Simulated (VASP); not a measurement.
A run of VASP 6.6.1 is set up as follows.

File INCAR:

```
ALGO = Normal
EDIFF = 1E-7
ENCUT = 520
GGA = PE
ISIF = 2
ISMEAR = -1
LASPH = True
LCHARG = False
LREAL = False
LWAVE = False
NBANDS = 43
NELM = 100
PREC = Accurate
SIGMA = 0.05
```

The input KPOINTS:

```
k-points
0
Gamma
  3 3 9
```

File POSCAR:

```
ZnCl3
1.0
    9.7398941256      0.0000000000      0.0000000000
   -4.8699470628      8.4349957429      0.0000000000
    0.0000000000      0.0000000000      2.8900271969
Zn Cl
2 6
Direct
    0.6666666667      0.3333333333      0.7500000000
    0.3333333333      0.6666666667      0.2500000000
    0.1625209900      0.4434850000      0.7500000000
    0.8374790100      0.5565150000      0.2500000000
    0.4434850000      0.2809640100      0.2500000000
    0.2809640100      0.8374790100      0.7500000000
    0.5565150000      0.7190359900      0.7500000000
    0.7190359900      0.1625209900      0.2500000000
```

Potentials or basis: VASP PAW PBE potentials, release 64 (Zn, Cl).

Run with:

```bash
$ cat potpaw_PBE.64/Zn/POTCAR potpaw_PBE.64/Cl/POTCAR > POTCAR
$ mpirun -np 1 vasp_std > vasp.out
```

Question: Estimate the largest force.

Answer: 0.116 eV/Å.

Question: Predict the band gap on the k mesh.

Answer: Zero (bands 33 and 34 overlap by 1.63 eV).

Stress tensor (GPa, compression positive):
```
0.77 0.00 0.00
0.00 0.77 0.00
0.00 0.00 2.54
```

The PBE single point behind this (8 atoms in its input) took 2 min of wall time on one MPI rank of AMD EPYC 9R45 (Zen 5). The host was shared, so the time is rough.
